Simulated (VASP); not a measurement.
# ZrSnSe2S2 (an interface model) in VASP: single point with PBE+D4

Aim: the single point of ZrSnSe2S2 (an interface model) with PBE+D4.

Program: VASP 6.6.1. These are calculated values, not measurements. Logs are shortened: lines on timing, memory, paths and dates and some standing lists are left out, and cuts for length are marked.

### Step 1. The cell of the first run

The cell holds layers of an interface, 6 atoms: a = 3.713 Å, b = 3.713 Å, c = 24.320 Å, α = 90.00°, β = 90.00°, γ = 120.00°.

### Step 2. Single point, PBE+D4

The input, INCAR:

```
SYSTEM = ZrSnSe2S2
PREC = Accurate
ENCUT = 400
EDIFF = 1E-6
ISMEAR = 0
SIGMA = 0.04
LREAL = .FALSE.
LASPH = .TRUE.
NELM = 120
ALGO = Normal
ISIF = 2
LWAVE = .FALSE.
LCHARG = .FALSE.
LDIPOL = .TRUE.
IDIPOL = 3
DIPOL = 0.5 0.5 0.498
GGA = PE
IVDW = 13
NBANDS = 34
GGA_COMPAT = .FALSE.
NELMDL = -8
```

The input, KPOINTS:

```
Automatic mesh
0
G
  12 12 1
  0 0 0
```

The input, POSCAR:

```
ZrSnSe2S2
1.0
    3.7126624175      0.0000000000      0.0000000000
   -1.8563312088      3.2152599692      0.0000000000
    0.0000000000      0.0000000000     24.3200000000
S Sn Se Zr
2 1 2 1
Direct
    0.3333333333      0.6666666667      0.3127151064
    0.6666666667      0.3333333333      0.4331902560
    0.0000000000      0.0000000000      0.3729683190
    0.3333333333      0.6666666667      0.5566654425
    0.0000000000      0.0000000000      0.6891850953
    0.6666666667      0.3333333333      0.6229402545
```

Potentials or basis: VASP PAW PBE potentials, release 64 (S, Sn_d, Se, Zr_sv).

The run is started by

```console
$ cat potpaw_PBE.64/S/POTCAR potpaw_PBE.64/Sn_d/POTCAR potpaw_PBE.64/Se/POTCAR potpaw_PBE.64/Zr_sv/POTCAR > POTCAR
$ mpirun -np 1 vasp_std > vasp.out
```

OUTCAR:

```text
SYSTEM = ZrSnSe2S2
   PREC = Accurate
   ENCUT = 400
   EDIFF = 1E-6
   ISMEAR = 0
   LREAL = .FALSE.
   LASPH = .TRUE.
   NELM = 120
   ISIF = 2
   GGA = PE
   IVDW = 13
   NELMDL = -8

 ion  position               nearest neighbor table
   1  0.333  0.667  0.313-   3 2.60   3 2.60   3 2.60
   2  0.667  0.333  0.433-   3 2.60   3 2.60   3 2.60
   3  0.000  0.000  0.373-   2 2.60   2 2.60   2 2.60   1 2.60   1 2.60   1 2.60
   4  0.333  0.667  0.557-   6 2.68   6 2.68   6 2.68
   5  0.000  0.000  0.689-   6 2.68   6 2.68   6 2.68
   6  0.667  0.333  0.623-   5 2.68   5 2.68   5 2.68   4 2.68   4 2.68   4 2.68

  LATTYP: Found a hexagonal cell.
 ALAT       =     3.7126624175
 C/A-ratio  =     6.5505551718

  Lattice vectors:

 A1 = (   3.7126624175,   0.0000000000,   0.0000000000)
 A2 = (  -1.8563312088,   3.2152599692,   0.0000000000)
 A3 = (   0.0000000000,   0.0000000000,  24.3200000000)

Analysis of symmetry for initial positions (statically):
=====================================================================
 Subroutine PRICEL returns:
 Original cell was already a primitive cell.

 Routine SETGRP: Setting up the symmetry group for a
 hexagonal supercell.

 Subroutine GETGRP returns: Found  6 space group operations
 (whereof  6 operations were pure point group operations)
 out of a pool of 24 trial point group operations.

The static configuration has the point symmetry C_3v.

Analysis of symmetry for dynamics (positions and initial velocities):
=====================================================================
 Subroutine PRICEL returns:
 Original cell was already a primitive cell.

 Routine SETGRP: Setting up the symmetry group for a
 hexagonal supercell.

 Subroutine GETGRP returns: Found  6 space group operations
 (whereof  6 operations were pure point group operations)
 out of a pool of 24 trial point group operations.

The dynamic configuration has the point symmetry C_3v.

 Subroutine INISYM returns: Found  6 space group operations
 (whereof  6 operations are pure point group operations),
 and found     1 'primitive' translations

----------------------------------------------------------------------------------------

                                     Primitive cell

  volume of cell :     290.3121

  direct lattice vectors                    reciprocal lattice vectors
     3.712662417  0.000000000  0.000000000     0.269348486  0.155508421  0.000000000
    -1.856331209  3.215259969  0.000000000     0.000000000  0.311016841  0.000000000
     0.000000000  0.000000000 24.320000000     0.000000000  0.000000000  0.041118421

  length of vectors
     3.712662417  3.712662417 24.320000000     0.311016841  0.311016841  0.041118421

  position of ions in fractional coordinates (direct lattice)
     0.333333333  0.666666667  0.312715106
     0.666666667  0.333333333  0.433190256
     0.000000000  0.000000000  0.372968319
     0.333333333  0.666666667  0.556665442
     0.000000000  0.000000000  0.689185095
     0.666666667  0.333333333  0.622940255

  ion indices of the primitive-cell ions
   primitive index   ion index
                 1           1
                 2           2
                 3           3
                 4           4
                 5           5
                 6           6

----------------------------------------------------------------------------------------

 KPOINTS: Automatic mesh

Automatic generation of k-mesh.
 Grid dimensions read from file:
 generate k-points for:   12   12    1

 Generating k-lattice:

  Cartesian coordinates                     Fractional coordinates (reciprocal lattice)
     0.022445707  0.012959035  0.000000000     0.083333333  0.000000000  0.000000000
     0.000000000  0.025918070  0.000000000     0.000000000  0.083333333  0.000000000
     0.000000000  0.000000000  0.041118421     0.000000000  0.000000000  1.000000000

  Length of vectors
     0.025918070  0.025918070  0.041118421

  Shift w.r.t. Gamma in fractional coordinates (k-lattice)
     0.000000000  0.000000000  0.000000000

 Subroutine IBZKPT returns following result:
 ===========================================

 Found     19 irreducible k-points:

 Following reciprocal coordinates:
            Coordinates               Weight
  0.000000  0.000000  0.000000      1.000000
  0.083333 -0.000000  0.000000      6.000000
  0.166667  0.000000  0.000000      6.000000
  0.250000 -0.000000  0.000000      6.000000
  0.333333  0.000000  0.000000      6.000000
  0.416667 -0.000000  0.000000      6.000000
[... 11 lines left out ...]
  0.333333  0.250000  0.000000     12.000000
  0.333333  0.333333  0.000000      2.000000
   k-points           NKPTS =     19   k-points in BZ     NKDIM =     19   number of bands    NBANDS=     34
   number of dos      NEDOS =    301   number of ions     NIONS =      6
   total plane-waves  NPLWV =  92160
   dimension x,y,z NGX =    24 NGY =   24 NGZ =  160
   dimension x,y,z NGXF=    48 NGYF=   48 NGZF=  320
   ions per type =               2   1   2   1
   NGX,Y,Z   is equivalent  to a cutoff of  10.75, 10.75, 10.94 a.u.
   NGXF,Y,Z  is equivalent  to a cutoff of  21.49, 21.49, 21.87 a.u.
 SYSTEM =  ZrSnSe2S2
   PREC   = accura    normal or accurate (medium, high low for compatibility)
   ISTART =      0    job   : 0-new  1-cont  2-samecut
   ICHARG =      2    charge: 1-file 2-atom 10-const
   ISPIN  =      1    spin polarized calculation?
   LNONCOLLINEAR =      F non collinear calculations
   LSORBIT =      F    spin-orbit coupling
   LASPH  =      T    aspherical Exc in radial PAW
   ENCUT  =  400.0 eV  29.40 Ry    5.42 a.u.   6.05  6.05 39.66*2*pi/ulx,y,z
   NELM   =    120;   NELMIN=  2; NELMDL= -8     # of ELM steps
   EDIFF  = 0.1E-05   stopping-criterion for ELM
   LREAL  =      F    real-space projection
[... 7 lines left out ...]
   TEBEG  =    0.0;   TEEND  =   0.0 temperature during run
   PSTRESS=    0.0 pullay stress
   NELECT =      50.0000    total number of electrons
   NUPDOWN=      -1.0000    fix difference up-down
   EMIN   =  10.00;   EMAX   =-10.00  energy-range for DOS
   EFERMI =   0.00;   METHOD = LEGACY
   ISMEAR =     0;   SIGMA  =   0.04  broadening in eV -4-tet -1-fermi 0-gaus
   EFERMI_NEDOS =   21; number of points for ismear=-14 and -15
   IALGO  =     38    algorithm
   IMIX   =      4    mixing-type and parameters
     AMIX     =   0.40;   BMIX     =  1.00
     AMIX_MAG =   1.60;   BMIX_MAG =  1.00
  volume/ion in A,a.u.               =      48.39       326.52
  Fermi-wavevector in a.u.,A,eV,Ry     =   0.910842  1.721242 11.287848  0.829633
  Thomas-Fermi vector in A             =   2.035052
   LORBIT       =      0    0 simple, 1 ext, 2 COOP (PROOUT), +10 PAW based schemes
   GGA     = PE    functional components
   LHFCALC =     F    Hartree Fock is set to
   AEXX    =    0.0000 exact exchange contribution
   IVDW    =    13    specifies the selected vdW correction
   LEPSILON=     F    determine dielectric tensor
   LRPA    =     F    only Hartree local field effects (RPA)
 non-spin polarized calculation
 Gauss-broadening in eV      SIGMA  =   0.04
  energy-cutoff  :      400.00
  volume of cell :      290.31
 maximum number of plane-waves:      5358
   NGX = 13   NGY = 13   NGZ = 79

 dipolmoment           0.000000      0.000000      0.001385 electrons x Angstroem

 number of electron      50.0000011 magnetization

 dipolmoment           0.000000      0.000000     -0.008741 electrons x Angstroem

 Free energy of the ion-electron system (eV)
  ---------------------------------------------------
  ext. energy  EPLUGINS =         0.00000000
  ---------------------------------------------------
  free energy    TOTEN  =       -32.73111649 eV

  energy without entropy =      -32.73108057  energy(sigma->0) =      -32.73109853

 E-fermi :  -0.1829     XC(G=0):  -5.1828

 val. band max:       -0.2508057027   @ k =   0.0000   0.0000   0.0000
 cond. band min:      -0.1108655799   @ k =   0.5000  -0.0000   0.0000
 fundamental gap:      0.1399401228
 Fermi energy:        -0.1828843976

 k-point     1 :       0.0000    0.0000    0.0000
  band No.  band energies     occupation
      1     -49.6817      2.00000
      2     -27.7413      2.00000
      3     -27.6161      2.00000
      4     -27.6161      2.00000
      5     -22.2570      2.00000
      6     -22.2570      2.00000
[... 26 lines left out ...]
     33       4.1951      0.00000
     34       4.1989      0.00000

 k-point     2 :       0.0833   -0.0000    0.0000
  band No.  band energies     occupation
      1     -49.6806      2.00000
      2     -27.7377      2.00000
      3     -27.6315      2.00000
      4     -27.6194      2.00000
      5     -22.2608      2.00000
      6     -22.2536      2.00000
[... 26 lines left out ...]
     33       3.9650      0.00000
     34       4.1641      0.00000

 k-point     3 :       0.1667    0.0000    0.0000
  band No.  band energies     occupation
      1     -49.6777      2.00000
      2     -27.7279      2.00000
      3     -27.6729      2.00000
      4     -27.6284      2.00000
      5     -22.2723      2.00000
      6     -22.2455      2.00000
[... 26 lines left out ...]
     33       4.1676      0.00000
     34       4.4219      0.00000
[... 519 lines left out ...]
 k-point    18 :       0.3333    0.2500    0.0000
  band No.  band energies     occupation
      1     -49.6641      2.00000
      2     -27.7978      2.00000
      3     -27.7325      2.00000
      4     -27.6817      2.00000
      5     -22.2952      2.00000
      6     -22.2618      2.00000
[... 26 lines left out ...]
     33       4.9157      0.00000
     34       5.6503      0.00000

 k-point    19 :       0.3333    0.3333    0.0000
  band No.  band energies     occupation
      1     -49.6636      2.00000
      2     -27.7697      2.00000
      3     -27.7697      2.00000
      4     -27.6801      2.00000
      5     -22.2791      2.00000
      6     -22.2788      2.00000
[... 26 lines left out ...]
     33       4.9087      0.00000
     34       5.9409      0.00000

------------------------ aborting loop because EDIFF is reached ----------------------------------------

 vacuum level on the upper side and lower side of the slab       (xc-potential included)        -0.185        -0.076

  DFT-D4 for vdW energy calculation

  Edisp (eV):   -1.72414

  FORCE on cell =-STRESS in cart. coord.  units (eV):
  Direction    XX          YY          ZZ          XY          YZ          ZX
  --------------------------------------------------------------------------------------
  -------------------------------------------------------------------------------------
  Total      -0.08512    -0.08512    -0.03226     0.00000     0.00000     0.00000
  in kB      -0.46975    -0.46975    -0.17804     0.00000     0.00000     0.00000
  external pressure =       -0.37 kB  Pullay stress =        0.00 kB

 VOLUME and BASIS-vectors are now :
 -----------------------------------------------------------------------------
  energy-cutoff  :      400.00
  volume of cell :      290.31
      direct lattice vectors                 reciprocal lattice vectors
     3.712662417  0.000000000  0.000000000     0.269348486  0.155508421  0.000000000
    -1.856331209  3.215259969  0.000000000     0.000000000  0.311016841  0.000000000
     0.000000000  0.000000000 24.320000000     0.000000000  0.000000000  0.041118421

 POSITION                                       TOTAL-FORCE (eV/Angst)
 -----------------------------------------------------------------------------------
     -0.00000      2.14351      7.60523         0.000000      0.000000      0.006859
      1.85633      1.07175     10.53519         0.000000      0.000000     -0.008753
      0.00000      0.00000      9.07059        -0.000000     -0.000000     -0.001770
     -0.00000      2.14351     13.53810        -0.000000      0.000000     -0.016030
      0.00000      0.00000     16.76098        -0.000000     -0.000000      0.019070
      1.85633      1.07175     15.14991        -0.000000     -0.000000      0.000624
 -----------------------------------------------------------------------------------
    total drift:                               -0.000000      0.000000     -0.000494

  FREE ENERGIE OF THE ION-ELECTRON SYSTEM (eV)
  ---------------------------------------------------
  free  energy   TOTEN  =       -34.4552550884 eV

  energy  without entropy=      -34.4552191695  energy(sigma->0) =      -34.45523713

 vacuum level on the upper side and lower side of the slab         5.155         5.275
```

Wall time 3.9 min (1 thread of Intel Xeon (Emerald Rapids), shared host); peak memory 0.38 GiB.

Results:

| Quantity | Value |
| --- | --- |
| Free energy | -34.4553 eV |
| Largest force | 0.019 eV/Å |
| Band gap on the k mesh | 0.14 eV (least direct gap 1.05 eV) |
| Dispersion energy per atom | -0.287 eV |

Forces in eV/Å, atoms in the order of the input:
```
S    0.000  0.000  0.007
S    0.000  0.000 -0.009
Sn   0.000  0.000 -0.002
Se   0.000  0.000 -0.016
Se   0.000  0.000  0.019
Zr   0.000  0.000  0.001
```

Levels at points of the mesh, in eV from the valence-band top:
```csv
k point,band 21,band 22,band 23,band 24,band 25,band 26,band 27,band 28,band 29,band 30
"(0.00, 0.00, 0.00)",-1.43,-1.43,-1.09,0.00,0.00,1.05,1.08,1.08,1.64,2.47
"(0.50, 0.00, 0.00)",-2.54,-1.79,-1.62,-1.55,-1.06,0.14,0.46,2.72,3.14,3.48
```

Caveat: semilocal functionals underestimate gaps, and a narrow one can read as zero; spin-orbit coupling is left out, which moves the levels of the heavy elements.
